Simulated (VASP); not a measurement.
# ZrSe2 in VASP: single point with HSE06

Aim: the single point of ZrSe2 with HSE06.

Program: VASP 6.6.1. These are calculated values, not measurements. Logs are shortened: lines on timing, memory, paths and dates and some standing lists are left out, and cuts for length are marked.

## 1. The cell of the first run

The cell holds a slab with vacuum, 3 atoms: a = 3.849 Å, b = 3.849 Å, c = 30.814 Å, α = 90.00°, β = 90.00°, γ = 120.00°.

## 2. Single point, HSE06 (strain +1.0%)

POSCAR

```
ZrSe2
1.0
    3.8494075261      0.0000000000      0.0000000000
   -1.9247037631      3.3336847071      0.0000000000
    0.0000000000      0.0000000000     30.8140443112
Zr Se
1 2
Direct
    0.0000000000      0.0000000000      0.2920746108
    0.3333333333      0.6666666667      0.3421423590
    0.6666666667      0.3333333333      0.2420068626
```

INCAR.step1

```
SYSTEM = ZrSe2
PREC     = Accurate       ! precision mode
ENCUT    = 400            ! plane-wave cutoff, eV
EDIFF    = 1E-5           ! SCF threshold, eV
ISMEAR   = 0              ! smearing method
SIGMA    = 0.01           ! smearing width, eV
LREAL    = .False.        ! projectors in reciprocal space
LASPH    = .True.         ! aspherical terms in the spheres
NELM     = 120            ! most SCF steps
ALGO     = Normal         ! electronic algorithm
ISIF     = 2              ! what is computed and relaxed
LWAVE    = .True.         ! write WAVECAR
LCHARG   = .False.        ! write CHGCAR
LDIPOL   = .True.       
IDIPOL   = 3            
DIPOL    = 0.5 0.5 0.292
GGA      = PE             ! functional
NBANDS   = 19             ! bands
GGA_COMPAT= .False.      
NELMDL   = -8
```

INCAR.step2

```
SYSTEM = ZrSe2
PREC     = Accurate       ! precision mode
ENCUT    = 400            ! plane-wave cutoff, eV
EDIFF    = 1E-6           ! SCF threshold, eV
ISMEAR   = 0              ! smearing method
SIGMA    = 0.01           ! smearing width, eV
LREAL    = .False.        ! projectors in reciprocal space
LASPH    = .True.         ! aspherical terms in the spheres
NELM     = 120            ! most SCF steps
ALGO     = Normal         ! electronic algorithm
ISIF     = 2              ! what is computed and relaxed
LWAVE    = .False.        ! write WAVECAR
LCHARG   = .False.        ! write CHGCAR
LDIPOL   = .True.       
IDIPOL   = 3            
DIPOL    = 0.5 0.5 0.292
GGA      = PE             ! functional
LHFCALC  = .True.         ! exact exchange
HFSCREEN = 0.2079         ! screening, 1/A
PRECFOCK = Normal       
ISTART   = 1            
NBANDS   = 19             ! bands
GGA_COMPAT= .False.
```

KPOINTS

```
Automatic mesh
0
Gamma
  6 6 1
  0 0 0
```

Potentials or basis: VASP PAW PBE potentials, release 64 (Zr_sv, Se).

Run with:

```console
$ cat potpaw_PBE.64/Zr_sv/POTCAR potpaw_PBE.64/Se/POTCAR > POTCAR
$ cp INCAR.step1 INCAR
$ mpirun -np 1 vasp_std > vasp.out
$ cp INCAR.step2 INCAR
$ mpirun -np 1 vasp_std > vasp.out
```

OUTCAR:

```text
SYSTEM = ZrSe2
   PREC = Accurate
   ENCUT = 400
   EDIFF = 1E-6
   ISMEAR = 0
   LREAL = .False.
   LASPH = .True.
   NELM = 120
   ISIF = 2
   GGA = PE
   LHFCALC = .True.
   HFSCREEN = 0.2079
   PRECFOCK = Normal
   ISTART = 1

 ion  position               nearest neighbor table
   1  0.000  0.000  0.292-   2 2.71   3 2.71   3 2.71   2 2.71   3 2.71   2 2.71
   2  0.333  0.667  0.342-   1 2.71   1 2.71   1 2.71
   3  0.667  0.333  0.242-   1 2.71   1 2.71   1 2.71

  LATTYP: Found a hexagonal cell.
 ALAT       =     3.8494075261
 C/A-ratio  =     8.0048797386

  Lattice vectors:

 A1 = (   3.8494075261,   0.0000000000,   0.0000000000)
 A2 = (  -1.9247037631,   3.3336847071,   0.0000000000)
 A3 = (   0.0000000000,   0.0000000000,  30.8140443112)

Analysis of symmetry for initial positions (statically):
=====================================================================
 Subroutine PRICEL returns:
 Original cell was already a primitive cell.

 Routine SETGRP: Setting up the symmetry group for a
 hexagonal supercell.

 Subroutine GETGRP returns: Found 12 space group operations
 (whereof  6 operations were pure point group operations)
 out of a pool of 24 trial point group operations.

The static configuration has the point symmetry C_3v.
 The point group associated with its full space group is D_3d.

Analysis of symmetry for dynamics (positions and initial velocities):
=====================================================================
 Subroutine PRICEL returns:
 Original cell was already a primitive cell.

 Routine SETGRP: Setting up the symmetry group for a
 hexagonal supercell.

 Subroutine GETGRP returns: Found 12 space group operations
 (whereof  6 operations were pure point group operations)
 out of a pool of 24 trial point group operations.

The dynamic configuration has the point symmetry C_3v.
 The point group associated with its full space group is D_3d.

 Subroutine INISYM returns: Found 12 space group operations
 (whereof  6 operations are pure point group operations),
 and found     1 'primitive' translations

----------------------------------------------------------------------------------------

                                     Primitive cell

  volume of cell :     395.4277

  direct lattice vectors                    reciprocal lattice vectors
     3.849407526  0.000000000  0.000000000     0.259780237  0.149984190  0.000000000
    -1.924703763  3.333684707  0.000000000     0.000000000  0.299968380  0.000000000
     0.000000000  0.000000000 30.814044311     0.000000000  0.000000000  0.032452735

  length of vectors
     3.849407526  3.849407526 30.814044311     0.299968380  0.299968380  0.032452735

  position of ions in fractional coordinates (direct lattice)
     0.000000000  0.000000000  0.292074611
     0.333333333  0.666666667  0.342142359
     0.666666667  0.333333333  0.242006863

  ion indices of the primitive-cell ions
   primitive index   ion index
                 1           1
                 2           2
                 3           3

----------------------------------------------------------------------------------------

 KPOINTS: Automatic mesh

Automatic generation of k-mesh.
 Grid dimensions read from file:
 generate k-points for:    6    6    1

 Generating k-lattice:

  Cartesian coordinates                     Fractional coordinates (reciprocal lattice)
     0.043296706  0.024997365  0.000000000     0.166666667  0.000000000  0.000000000
     0.000000000  0.049994730  0.000000000     0.000000000  0.166666667  0.000000000
     0.000000000  0.000000000  0.032452735     0.000000000  0.000000000  1.000000000

  Length of vectors
     0.049994730  0.049994730  0.032452735

  Shift w.r.t. Gamma in fractional coordinates (k-lattice)
     0.000000000  0.000000000  0.000000000

 Subroutine IBZKPT returns following result:
 ===========================================

 Found      7 irreducible k-points:

 Following reciprocal coordinates:
            Coordinates               Weight
  0.000000  0.000000  0.000000      1.000000
  0.166667  0.000000  0.000000      6.000000
  0.333333  0.000000  0.000000      6.000000
  0.500000  0.000000  0.000000      3.000000
  0.166667  0.166667  0.000000      6.000000
  0.333333  0.166667  0.000000     12.000000
  0.333333  0.333333  0.000000      2.000000
   k-points           NKPTS =      7   k-points in BZ     NKDIM =     36   number of bands    NBANDS=     19
   number of dos      NEDOS =    301   number of ions     NIONS =      3
   total plane-waves  NPLWV = 164640
   dimension x,y,z NGX =    28 NGY =   28 NGZ =  210
   dimension x,y,z NGXF=    56 NGYF=   56 NGZF=  420
   ions per type =               1   2
   NGX,Y,Z   is equivalent  to a cutoff of  12.09, 12.09, 11.33 a.u.
   NGXF,Y,Z  is equivalent  to a cutoff of  24.18, 24.18, 22.66 a.u.
 SYSTEM =  ZrSe2
   PREC   = accura    normal or accurate (medium, high low for compatibility)
   ISTART =      1    job   : 0-new  1-cont  2-samecut
   ICHARG =      0    charge: 1-file 2-atom 10-const
   ISPIN  =      1    spin polarized calculation?
   LNONCOLLINEAR =      F non collinear calculations
   LSORBIT =      F    spin-orbit coupling
   LASPH  =      T    aspherical Exc in radial PAW
   ENCUT  =  400.0 eV  29.40 Ry    5.42 a.u.   6.28  6.28 50.25*2*pi/ulx,y,z
   NELM   =    120;   NELMIN=  2; NELMDL=  0     # of ELM steps
   EDIFF  = 0.1E-05   stopping-criterion for ELM
   LREAL  =      F    real-space projection
   EDIFFG = 0.1E-04   stopping-criterion for IOM
   NSW    =      0    number of steps for IOM
   IBRION =     -1    ionic relax: 0-MD 1-quasi-New 2-CG
   NFREE  =      0    steps in history (QN), initial steepest desc. (CG)
   ISIF   =      2    stress and relaxation
   ISYM   =      3    0-nonsym 1-usesym 2-fastsym
   POTIM  = 0.5000    time-step for ionic-motion
   TEBEG  =    0.0;   TEEND  =   0.0 temperature during run
   PSTRESS=    0.0 pullay stress
   NELECT =      24.0000    total number of electrons
   NUPDOWN=      -1.0000    fix difference up-down
   EMIN   =  10.00;   EMAX   =-10.00  energy-range for DOS
   EFERMI =   0.00;   METHOD = LEGACY
   ISMEAR =     0;   SIGMA  =   0.01  broadening in eV -4-tet -1-fermi 0-gaus
   EFERMI_NEDOS =   21; number of points for ismear=-14 and -15
   IALGO  =     38    algorithm
   IMIX   =      1    mixing-type and parameters
     AMIX     =   0.40;   BMIX     =  1.00
     AMIX_MAG =   1.60;   BMIX_MAG =  1.00
  volume/ion in A,a.u.               =     131.81       889.49
  Fermi-wavevector in a.u.,A,eV,Ry     =   0.643363  1.215780  5.631672  0.413916
  Thomas-Fermi vector in A             =   1.710338
   LORBIT       =      0    0 simple, 1 ext, 2 COOP (PROOUT), +10 PAW based schemes
   GGA     = PE    functional components
   LHFCALC =     T    Hartree Fock is set to
   PRECFOCK=normal    Normal, Fast or Accurate (Low or Medium for compatibility)
   ENCUT4O =  -1.0   cutoff for four orbital integrals eV
   NKREDX  =     1    reduce k-point grid by
   NKREDY  =     1    reduce k-point grid by
   NKREDZ  =     1    reduce k-point grid by
   AEXX    =    0.2500 exact exchange contribution
   HFSCREEN=    0.2079 screening length (either q_TF or 0.3 A-1)
   HFSCREENC=   0.2079 screening length for correlation (either q_TF or 0.3 A-1)
   ENCUTFOCK=  -1.0 apply spherical cutoff to Coloumb kernel
   IVDW    =     0    specifies the selected vdW correction
   LEPSILON=     F    determine dielectric tensor
   LRPA    =     F    only Hartree local field effects (RPA)
 non-spin polarized calculation
 Gauss-broadening in eV      SIGMA  =   0.01
  energy-cutoff  :      400.00
  volume of cell :      395.43
 maximum number of plane-waves:      7240
 NGX is ok and might be reduce to    28
  NGX = 20; NGY = 20; NGZ =160

 dipolmoment           0.000000      0.000000     -0.000001 electrons x Angstroem

 number of electron      23.9999999 magnetization

 dipolmoment           0.000000      0.000000      0.000024 electrons x Angstroem

 Free energy of the ion-electron system (eV)
  ---------------------------------------------------
  ext. energy  EPLUGINS =         0.00000000
  ---------------------------------------------------
  free energy    TOTEN  =       -23.33309327 eV

  energy without entropy =      -23.33309327  energy(sigma->0) =      -23.33309327

 E-fermi :  -4.2948     XC(G=0):  -1.8082

 val. band max:       -4.3586406188   @ k =   0.0000   0.0000   0.0000
 cond. band min:      -2.9625307926   @ k =   0.5000   0.0000   0.0000
 fundamental gap:      1.3961098261
 Fermi energy:        -4.2947728905

 k-point     1 :       0.0000    0.0000    0.0000
  band No.  band energies     occupation
      1     -57.3240      2.00000
      2     -33.9553      2.00000
      3     -33.8319      2.00000
      4     -33.8319      2.00000
      5     -18.3999      2.00000
      6     -17.3484      2.00000
[... 11 lines left out ...]
     18       1.1533      0.00000
     19       1.7350      0.00000

 k-point     2 :       0.1667    0.0000    0.0000
  band No.  band energies     occupation
      1     -57.3211      2.00000
      2     -33.9449      2.00000
      3     -33.8805      2.00000
      4     -33.8426      2.00000
      5     -18.1500      2.00000
      6     -17.3543      2.00000
[... 11 lines left out ...]
     18       1.8480      0.00000
     19       2.1964      0.00000

 k-point     3 :       0.3333    0.0000    0.0000
  band No.  band energies     occupation
      1     -57.3152      2.00000
      2     -33.9771      2.00000
      3     -33.9234      2.00000
      4     -33.8638      2.00000
      5     -17.6471      2.00000
      6     -17.3160      2.00000
[... 11 lines left out ...]
     18       2.4389      0.00000
     19       3.2422      0.00000

 k-point     4 :       0.5000    0.0000    0.0000
  band No.  band energies     occupation
      1     -57.3122      2.00000
      2     -34.0242      2.00000
      3     -33.9131      2.00000
      4     -33.8744      2.00000
      5     -17.5162      2.00000
      6     -17.1375      2.00000
[... 11 lines left out ...]
     18       2.0665      0.00000
     19       2.6641      0.00000

 k-point     5 :       0.1667    0.1667    0.0000
  band No.  band energies     occupation
      1     -57.3167      2.00000
      2     -33.9434      2.00000
      3     -33.9295      2.00000
      4     -33.8677      2.00000
      5     -17.7513      2.00000
      6     -17.3570      2.00000
[... 11 lines left out ...]
     18       2.7434      0.00000
     19       2.9434      0.00000

 k-point     6 :       0.3333    0.1667    0.0000
  band No.  band energies     occupation
      1     -57.3122      2.00000
      2     -33.9989      2.00000
      3     -33.9139      2.00000
      4     -33.8994      2.00000
      5     -17.4263      2.00000
      6     -17.2374      2.00000
[... 11 lines left out ...]
     18       3.1236      0.00000
     19       3.6344      0.00000

 k-point     7 :       0.3333    0.3333    0.0000
  band No.  band energies     occupation
      1     -57.3108      2.00000
      2     -33.9639      2.00000
      3     -33.9639      2.00000
      4     -33.9087      2.00000
      5     -17.2553      2.00000
      6     -17.2553      2.00000
[... 11 lines left out ...]
     18       4.0879      0.00000
     19       4.5177      0.00000

------------------------ aborting loop because EDIFF is reached ----------------------------------------

 vacuum level on the upper side and lower side of the slab       (xc-potential included)         0.002         0.002

  FORCE on cell =-STRESS in cart. coord.  units (eV):
  Direction    XX          YY          ZZ          XY          YZ          ZX
  --------------------------------------------------------------------------------------
  -------------------------------------------------------------------------------------
  Total       -1.0830842     -1.0830842     -0.3315472      0.0000000      0.0000000     -0.0000000
  in kB       -4.3883945     -4.3883945     -1.3433490      0.0000000      0.0000000     -0.0000000
  external PRESSURE =      -3.3733794 kB  Pullay stress =       0.0000000 kB

 VOLUME and BASIS-vectors are now :
 -----------------------------------------------------------------------------
  energy-cutoff  :      400.00
  volume of cell :      395.43
      direct lattice vectors                 reciprocal lattice vectors
     3.849407526  0.000000000  0.000000000     0.259780237  0.149984190  0.000000000
    -1.924703763  3.333684707  0.000000000     0.000000000  0.299968380  0.000000000
     0.000000000  0.000000000 30.814044311     0.000000000  0.000000000  0.032452735

 POSITION                                       TOTAL-FORCE (eV/Angst)
 -----------------------------------------------------------------------------------
      0.00000      0.00000      9.00000        -0.000000     -0.000000      0.000000
     -0.00000      2.22246     10.54279        -0.000000      0.000000     -0.087425
      1.92470      1.11123      7.45721         0.000000     -0.000000      0.087425
 -----------------------------------------------------------------------------------
    total drift:                                0.000000     -0.000000      0.000111

  FREE ENERGIE OF THE ION-ELECTRON SYSTEM (eV)
  ---------------------------------------------------
  free  energy   TOTEN  =       -23.3330932710 eV

  energy  without entropy=      -23.3330932710  energy(sigma->0) =      -23.33309327

 vacuum level on the upper side and lower side of the slab         1.930         1.930
```

Run time: 49 min. Hardware: 1 thread of Intel Xeon Platinum 8488C (Sapphire Rapids), shared host; peak memory 0.56 GiB.

What came out:

- Free energy: -23.3331 eV
- Largest force: 0.087 eV/Å
- Band gap on the k mesh: 1.40 eV (least direct gap 1.94 eV)

Forces on the atoms (eV/Å):
```
Zr   0.000  0.000  0.000
Se   0.000  0.000 -0.087
Se   0.000  0.000  0.087
```

Levels at points of the mesh, in eV from the valence-band top:
```
           k point  band 9  band 10  band 11  band 12  band 13  band 14  band 15  band 16
(0.00, 0.00, 0.00)   -2.83    -0.97     0.00     0.00     1.94     1.94     2.78     5.43
(0.50, 0.00, 0.00)   -2.66    -2.54    -1.49    -1.21     1.40     3.51     3.83     5.77
```

Caveat: the cell differs from its parent crystal (strain +1.0%); the PAW data sets were made with another functional, which shifts forces and pressure a little.
